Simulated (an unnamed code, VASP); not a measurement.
# One calculation of Zr2HS4, two programs

```
CELL_PARAMETERS angstrom
7.29768 0.00000 0.00000
-3.64884 6.31997 0.00000
0.00000 0.00000 20.91715
ATOMIC_POSITIONS crystal
S 0.33333 0.16667 0.19123
S 0.33333 0.66667 0.19123
S 0.83333 0.16667 0.19123
S 0.83333 0.66667 0.19123
S 0.16667 0.33333 0.33069
S 0.16667 0.83333 0.33069
S 0.66667 0.33333 0.33069
S 0.66667 0.83333 0.33069
Zr 0.00000 0.00000 0.26096
Zr 0.00000 0.50000 0.26096
Zr 0.50000 0.00000 0.26096
Zr 0.50000 0.50000 0.26096
H 0.28662 0.71338 0.41340
H 0.38005 0.61995 0.41340
```

Alike in both runs: task single point; functional PBE; dispersion D3(BJ); k mesh 6 × 6 × 1; occupations gaussian, width 0.05 eV; no spin polarisation.

|  | VASP | unnamed code |
| --- | --- | --- |
| version | VASP 6.6.1 | unnamed code |
| potentials or method | VASP PAW PBE potentials, release 64 (S, Zr_sv, H) | scalar-relativistic, plane waves, PAW |
| plane-wave cutoff (eV) | 400 | 420 |
| valence electrons in the cell | 98 | 98 |

|  | VASP | unnamed code | unnamed code less VASP |
| --- | --- | --- | --- |
| gap on the k mesh at the Fermi level (eV) | 1.10 | 1.11 | +0.003 |
| least direct gap on the mesh (eV) | 1.10 | 1.11 | +0.003 |
| rms of the force components (eV/Å) | 0.932 | 0.930 | -0.0020 |

Time and hardware:

- unnamed code: 57 s of wall time on 2 threads of an Arm Neoverse V1, started by `dft run input.yaml --threads 2 --pin off --max-ram 6144MiB --backend cpu --events-out ev --progress --plain --runs-dir out`.

Each time is that of a single run on a shared host, so it is rough. A run may also have computed things that aren't shown. The unnamed code was a development build. These times show the scale of the cost.
